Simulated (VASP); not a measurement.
# B31As33 (a cell with a defect) in VASP: single point with PBEsol

Aim: the single point of B31As33 (a cell with a defect) with PBEsol.

All numbers are computed with VASP 6.6.1; they aren't measurements. Logs are shortened: lines on timing, memory, paths and dates and some standing lists are left out, and cuts for length are marked.

## 1. The cell of the first run

The cell holds a defect, 64 atoms: a = 9.536 Å, b = 9.536 Å, c = 9.536 Å, α = 90.00°, β = 90.00°, γ = 90.00°.

## 2. Single point, PBEsol

Contents of INCAR:

```
PREC = Accurate ; ENCUT = 420
EDIFF = 1E-6 ; ISMEAR = -1
SIGMA = 0.05 ; LREAL = Auto
LASPH = True ; NELM = 120
ALGO = Normal ; ISIF = 2
LWAVE = False ; LCHARG = False
GGA = PS ; NELECT = 256.0
ISYM = 0 ; NBANDS = 167
GGA_COMPAT = False
```

Contents of KPOINTS:

```
Automatic mesh
0
Gamma
  1 1 1
  0.25 0.25 0.25
```

Contents of POSCAR:

```
B31As33
1.0
    9.5357640000      0.0000000000      0.0000000000
    0.0000000000      9.5357640000      0.0000000000
    0.0000000000      0.0000000000      9.5357640000
B As
31 33
Direct
    0.9998450000      0.9996690000      0.0000650000
    0.0002380000      0.0000930000      0.4995770000
    0.0002290000      0.4992480000      0.0004330000
    0.9999940000      0.4997370000      0.5000870000
    0.4993710000      0.0000930000      0.0004120000
    0.4998320000      0.9998860000      0.5000410000
    0.4998480000      0.4996950000      0.0001730000
    0.2491160000      0.2489280000      0.9998770000
    0.2457110000      0.2455280000      0.4969850000
    0.2497850000      0.7499530000      0.9996270000
    0.2460680000      0.7534230000      0.5013470000
    0.7501150000      0.2496450000      0.9996060000
    0.7535820000      0.2459640000      0.5014410000
    0.7504290000      0.7502800000      0.0011120000
    0.7546770000      0.7544540000      0.4988640000
    0.2491210000      0.9995060000      0.2493220000
    0.2497800000      0.9992420000      0.7502750000
    0.2456860000      0.4965340000      0.2458820000
    0.2460580000      0.5010010000      0.7537900000
    0.7500610000      0.9992500000      0.2500110000
    0.7504630000      0.0007280000      0.7506800000
    0.7536130000      0.5010400000      0.2462770000
    0.7546280000      0.4983860000      0.7548200000
    0.9996660000      0.2489640000      0.2493440000
    0.9993910000      0.2496100000      0.7502970000
    0.9994140000      0.7499250000      0.2499700000
    0.0009060000      0.7502960000      0.7506450000
    0.4966740000      0.2455530000      0.2458940000
    0.5012580000      0.2459410000      0.7537610000
    0.5011730000      0.7534600000      0.2462410000
    0.4985920000      0.7544610000      0.7548270000
    0.5028190000      0.5026260000      0.5031530000
    0.1247300000      0.1246320000      0.1250150000
    0.1231200000      0.1229500000      0.6262830000
    0.1231290000      0.6259380000      0.1233130000
    0.1242280000      0.6249350000      0.6252940000
    0.6261180000      0.1229890000      0.1232880000
    0.6251260000      0.1239560000      0.6252740000
    0.6250280000      0.6248470000      0.1243610000
    0.6447370000      0.6445380000      0.6449930000
    0.3745880000      0.3744650000      0.1233850000
    0.3581190000      0.3579600000      0.6400840000
    0.3745660000      0.8767700000      0.1232350000
    0.3753470000      0.8759330000      0.6251360000
    0.8769420000      0.3743720000      0.1232990000
    0.8761370000      0.3751620000      0.6251070000
    0.8753940000      0.8752550000      0.1255680000
    0.8781520000      0.8780490000      0.6267990000
    0.3745710000      0.1230450000      0.3747810000
    0.3744960000      0.1229720000      0.8770320000
    0.3582240000      0.6395770000      0.3583600000
    0.3752740000      0.6248120000      0.8762790000
    0.8768230000      0.1229280000      0.3746920000
    0.8754690000      0.1252040000      0.8756560000
    0.8760840000      0.6247520000      0.3755160000
    0.8781500000      0.6264750000      0.8783360000
    0.1232510000      0.3744850000      0.3748530000
    0.1230800000      0.3743500000      0.8770870000
    0.1230700000      0.8767270000      0.3747280000
    0.1253360000      0.8752820000      0.8755870000
    0.6397320000      0.3580300000      0.3583680000
    0.6249370000      0.3751180000      0.8763090000
    0.6249290000      0.8758990000      0.3755750000
    0.6266670000      0.8780170000      0.8783640000
```

Potentials or basis: VASP PAW PBE potentials, release 64 (B, As).

On the command line:

```bash
cat potpaw_PBE.64/B/POTCAR potpaw_PBE.64/As/POTCAR > POTCAR
mpirun -np 1 vasp_std > vasp.out
```

OUTCAR:

```text
PREC = Accurate
   ENCUT = 420
   EDIFF = 1E-6
   ISMEAR = -1
   LREAL = Auto
   LASPH = True
   NELM = 120
   ISIF = 2
   GGA = PS
   NELECT = 256.0
   ISYM = 0

 ion  position               nearest neighbor table
   1  1.000  1.000  0.000-  54 2.06  60 2.06  47 2.06  33 2.06
   2  0.000  0.000  0.500-  59 2.04  53 2.04  48 2.04  34 2.05
   3  0.000  0.499  0.000-  45 2.04  58 2.04  56 2.05  35 2.05
   4  1.000  0.500  0.500-  46 2.06  55 2.06  57 2.06  36 2.06
   5  0.499  0.000  0.000-  43 2.04  50 2.04  64 2.05  37 2.05
   6  0.500  1.000  0.500-  44 2.06  63 2.06  49 2.06  38 2.06
[... 56 lines left out ...]
  63  0.625  0.876  0.376-   6 2.06  20 2.06  15 2.06  30 2.07
  64  0.627  0.878  0.878-   5 2.05  21 2.06  14 2.06  31 2.07

IMPORTANT INFORMATION: All symmetrisations will be switched off!
NOSYMM: (Re-)initialisation of all symmetry stuff for point group C_1.

----------------------------------------------------------------------------------------

                                     Primitive cell

  volume of cell :     867.0946

  direct lattice vectors                    reciprocal lattice vectors
     9.535764000  0.000000000  0.000000000     0.104868367  0.000000000  0.000000000
     0.000000000  9.535764000  0.000000000     0.000000000  0.104868367  0.000000000
     0.000000000  0.000000000  9.535764000     0.000000000  0.000000000  0.104868367

  length of vectors
     9.535764000  9.535764000  9.535764000     0.104868367  0.104868367  0.104868367

  position of ions in fractional coordinates (direct lattice)
     0.999845000  0.999669000  0.000065000
     0.000238000  0.000093000  0.499577000
     0.000229000  0.499248000  0.000433000
     0.999994000  0.499737000  0.500087000
     0.499371000  0.000093000  0.000412000
     0.499832000  0.999886000  0.500041000
[... 56 lines left out ...]
     0.624929000  0.875899000  0.375575000
     0.626667000  0.878017000  0.878364000

  ion indices of the primitive-cell ions
   primitive index   ion index
                 1           1
                 2           2
                 3           3
                 4           4
                 5           5
                 6           6
[... 56 lines left out ...]
                63          63
                64          64

----------------------------------------------------------------------------------------

 KPOINTS: Automatic mesh

Automatic generation of k-mesh.
 Grid dimensions read from file:
 generate k-points for:    1    1    1

 Generating k-lattice:

  Cartesian coordinates                     Fractional coordinates (reciprocal lattice)
     0.104868367  0.000000000  0.000000000     1.000000000  0.000000000  0.000000000
     0.000000000  0.104868367  0.000000000     0.000000000  1.000000000  0.000000000
     0.000000000  0.000000000  0.104868367     0.000000000  0.000000000  1.000000000

  Length of vectors
     0.104868367  0.104868367  0.104868367

  Shift w.r.t. Gamma in fractional coordinates (k-lattice)
     0.250000000  0.250000000  0.250000000

 Subroutine IBZKPT returns following result:
 ===========================================

 Found      4 irreducible k-points:

 Following reciprocal coordinates:
            Coordinates               Weight
  0.250000  0.250000  0.250000      2.000000
 -0.250000  0.250000  0.250000      2.000000
 -0.250000 -0.250000  0.250000      2.000000
  0.250000 -0.250000  0.250000      2.000000
   k-points           NKPTS =      4   k-points in BZ     NKDIM =      4   number of bands    NBANDS=    167
   number of dos      NEDOS =    301   number of ions     NIONS =     64
   total plane-waves  NPLWV = 262144
   dimension x,y,z NGX =    64 NGY =   64 NGZ =   64
   dimension x,y,z NGXF=   128 NGYF=  128 NGZF=  128
   ions per type =              31  33
   NGX,Y,Z   is equivalent  to a cutoff of  11.16, 11.16, 11.16 a.u.
   NGXF,Y,Z  is equivalent  to a cutoff of  22.32, 22.32, 22.32 a.u.
 SYSTEM =  unknown system
   PREC   = accura    normal or accurate (medium, high low for compatibility)
   ISTART =      0    job   : 0-new  1-cont  2-samecut
   ICHARG =      2    charge: 1-file 2-atom 10-const
   ISPIN  =      1    spin polarized calculation?
   LNONCOLLINEAR =      F non collinear calculations
   LSORBIT =      F    spin-orbit coupling
   LASPH  =      T    aspherical Exc in radial PAW
   ENCUT  =  420.0 eV  30.87 Ry    5.56 a.u.  15.93 15.93 15.93*2*pi/ulx,y,z
   NELM   =    120;   NELMIN=  2; NELMDL= -5     # of ELM steps
   EDIFF  = 0.1E-05   stopping-criterion for ELM
   LREAL  =      T    real-space projection
   EDIFFG = 0.1E-04   stopping-criterion for IOM
   NSW    =      0    number of steps for IOM
   IBRION =     -1    ionic relax: 0-MD 1-quasi-New 2-CG
   NFREE  =      0    steps in history (QN), initial steepest desc. (CG)
   ISIF   =      2    stress and relaxation
   ISYM   =      0    0-nonsym 1-usesym 2-fastsym
   POTIM  = 0.5000    time-step for ionic-motion
   TEBEG  =    0.0;   TEEND  =   0.0 temperature during run
   PSTRESS=    0.0 pullay stress
   NELECT =     256.0000    total number of electrons
   NUPDOWN=      -1.0000    fix difference up-down
   EMIN   =  10.00;   EMAX   =-10.00  energy-range for DOS
   EFERMI =   0.00;   METHOD = LEGACY
   ISMEAR =    -1;   SIGMA  =   0.05  broadening in eV -4-tet -1-fermi 0-gaus
   EFERMI_NEDOS =   21; number of points for ismear=-14 and -15
   IALGO  =     38    algorithm
   IMIX   =      4    mixing-type and parameters
     AMIX     =   0.40;   BMIX     =  1.00
     AMIX_MAG =   1.60;   BMIX_MAG =  1.00
  volume/ion in A,a.u.               =      13.55        91.43
  Fermi-wavevector in a.u.,A,eV,Ry     =   1.090099  2.059989 16.168022  1.188316
  Thomas-Fermi vector in A             =   2.226316
   LORBIT       =      0    0 simple, 1 ext, 2 COOP (PROOUT), +10 PAW based schemes
   GGA     = PS    functional components
   LHFCALC =     F    Hartree Fock is set to
   AEXX    =    0.0000 exact exchange contribution
   IVDW    =     0    specifies the selected vdW correction
   LEPSILON=     F    determine dielectric tensor
   LRPA    =     F    only Hartree local field effects (RPA)
 non-spin polarized calculation
  energy-cutoff  :      420.00
  volume of cell :      867.09
 maximum number of plane-waves:     16959
   NGX = 31   NGY = 31   NGZ = 31

 number of electron     255.9999940 magnetization

 Free energy of the ion-electron system (eV)
  ---------------------------------------------------
  ext. energy  EPLUGINS =         0.00000000
  ---------------------------------------------------
  free energy    TOTEN  =      -399.01773291 eV

  energy without entropy =     -399.01772131  energy(sigma->0) =     -399.01772711

 E-fermi :   6.4214     XC(G=0): -10.7688

 val. band max:        5.7906693991   @ k =  -0.2500  -0.2500   0.2500
 cond. band min:       7.0299245044   @ k =   0.2500  -0.2500   0.2500
 fundamental gap:      1.2392551053
 Fermi energy:         6.4214356202

 k-point     1 :       0.2500    0.2500    0.2500
  band No.  band energies     occupation
      1      -9.3768      2.00000
      2      -8.7218      2.00000
      3      -8.3930      2.00000
      4      -8.3919      2.00000
      5      -7.9081      2.00000
      6      -7.7397      2.00000
[... 132 lines left out ...]
    139       8.8970      0.00000
    140       9.0010      0.00000

 k-point     2 :      -0.2500    0.2500    0.2500
  band No.  band energies     occupation
      1      -9.3779      2.00000
      2      -8.7077      2.00000
      3      -8.4139      2.00000
      4      -8.3928      2.00000
      5      -7.8979      2.00000
      6      -7.7572      2.00000
[... 132 lines left out ...]
    139       8.8944      0.00000
    140       9.0054      0.00000

 k-point     3 :      -0.2500   -0.2500    0.2500
  band No.  band energies     occupation
      1      -9.3779      2.00000
      2      -8.7082      2.00000
      3      -8.4138      2.00000
      4      -8.3920      2.00000
      5      -7.8981      2.00000
      6      -7.7572      2.00000
[... 132 lines left out ...]
    139       8.8946      0.00000
    140       9.0051      0.00000

 k-point     4 :       0.2500   -0.2500    0.2500
  band No.  band energies     occupation
      1      -9.3779      2.00000
      2      -8.7076      2.00000
      3      -8.4139      2.00000
      4      -8.3929      2.00000
      5      -7.8981      2.00000
      6      -7.7572      2.00000
[... 132 lines left out ...]
    139       8.8955      0.00000
    140       9.0057      0.00000
 [bands above 140 left out]

------------------------ aborting loop because EDIFF is reached ----------------------------------------

  FORCE on cell =-STRESS in cart. coord.  units (eV):
  Direction    XX          YY          ZZ          XY          YZ          ZX
  --------------------------------------------------------------------------------------
  -------------------------------------------------------------------------------------
  Total       -2.6274943     -2.6209375     -2.6422140     -0.3772836     -0.4068899     -0.4061127
  in kB       -4.8549625     -4.8428471     -4.8821610     -0.6971273     -0.7518324     -0.7503964
  external PRESSURE =      -4.8599902 kB  Pullay stress =       0.0000000 kB

 VOLUME and BASIS-vectors are now :
 -----------------------------------------------------------------------------
  energy-cutoff  :      420.00
  volume of cell :      867.09
      direct lattice vectors                 reciprocal lattice vectors
     9.535764000  0.000000000  0.000000000     0.104868367  0.000000000  0.000000000
     0.000000000  9.535764000  0.000000000     0.000000000  0.104868367  0.000000000
     0.000000000  0.000000000  9.535764000     0.000000000  0.000000000  0.104868367

 POSITION                                       TOTAL-FORCE (eV/Angst)
 -----------------------------------------------------------------------------------
      9.53429      9.53261      0.00062         0.036212      0.037271      0.037541
      0.00227      0.00089      4.76385         0.038690      0.044455      0.109081
      0.00218      4.76071      0.00413         0.044879      0.112990      0.039992
      9.53571      4.76537      4.76871         0.036457      0.037280      0.036143
      4.76188      0.00089      0.00393         0.118539      0.048152      0.037252
      4.76628      9.53468      4.76827         0.042341      0.023487      0.040516
[... 56 lines left out ...]
      5.95918      8.35237      3.58139        -0.044296     -0.039733     -0.030104
      5.97575      8.37256      8.37587        -0.117726     -0.064543     -0.059408
 -----------------------------------------------------------------------------------
    total drift:                               -0.051877     -0.049011     -0.053355

  FREE ENERGIE OF THE ION-ELECTRON SYSTEM (eV)
  ---------------------------------------------------
  free  energy   TOTEN  =      -399.0177329129 eV

  energy  without entropy=     -399.0177213094  energy(sigma->0) =     -399.01772711
```

Wall time 13 min (1 thread of Intel Xeon 6975P-C, shared host); peak memory 0.7 GiB.

Results:

```
Free energy   : -399.0177 eV
Largest force : 0.247 eV/Å
```

Forces on the atoms (eV/Å):
```
B    0.036  0.037  0.038
B    0.039  0.044  0.109
B    0.045  0.113  0.040
B    0.036  0.037  0.036
B    0.119  0.048  0.037
B    0.042  0.023  0.041
B    0.035  0.037  0.028
B    0.041  0.049  0.041
B    0.006  0.008  0.070
B    0.031  0.047  0.029
B    0.066 -0.009  0.075
B    0.048  0.032  0.036
B   -0.010  0.053  0.061
B    0.043  0.040  0.038
B    0.065  0.071  0.001
B    0.042  0.040  0.042
B    0.034  0.034  0.044
B    0.011  0.082  0.009
B    0.059  0.077 -0.005
B    0.042  0.030  0.030
B    0.047  0.040  0.043
B   -0.015  0.067  0.059
B    0.075  0.009  0.077
B    0.043  0.047  0.049
B    0.039  0.034  0.043
B    0.031  0.044  0.036
B    0.036  0.045  0.040
B    0.082  0.006  0.004
B    0.066  0.050 -0.006
B    0.077 -0.015  0.062
B    0.010  0.076  0.075
As  -0.143 -0.135 -0.149
As  -0.023 -0.034 -0.039
As  -0.018 -0.015 -0.086
As  -0.015 -0.089 -0.012
As  -0.049 -0.042 -0.043
As  -0.096 -0.020 -0.008
As  -0.047 -0.030 -0.042
As  -0.033 -0.029 -0.039
As  -0.076 -0.079 -0.083
As  -0.028 -0.033 -0.039
As   0.011  0.004  0.160
As  -0.094 -0.018 -0.053
As  -0.030 -0.041 -0.049
As  -0.021 -0.084 -0.060
As  -0.047 -0.025 -0.040
As  -0.041 -0.041 -0.034
As  -0.053 -0.067 -0.102
As  -0.023 -0.037 -0.022
As  -0.079 -0.067 -0.012
As  -0.001  0.167  0.004
As  -0.020 -0.049 -0.042
As  -0.011 -0.057 -0.077
As  -0.051 -0.032 -0.048
As  -0.041 -0.035 -0.023
As  -0.060 -0.110 -0.057
As  -0.049 -0.033 -0.028
As  -0.060 -0.085 -0.012
As  -0.059 -0.018 -0.087
As  -0.029 -0.043 -0.035
As   0.170  0.000  0.010
As  -0.041 -0.017 -0.047
As  -0.044 -0.040 -0.030
As  -0.118 -0.065 -0.059
```

Caveat: the k points lie up to 0.66 Å⁻¹ apart; the cell carries a net charge on a neutralising background, which shifts energy and pressure; the cell is charged against a uniform background, so pressure and absolute levels hang on convention; the PAW data sets were made with another functional, which shifts forces and pressure a little.
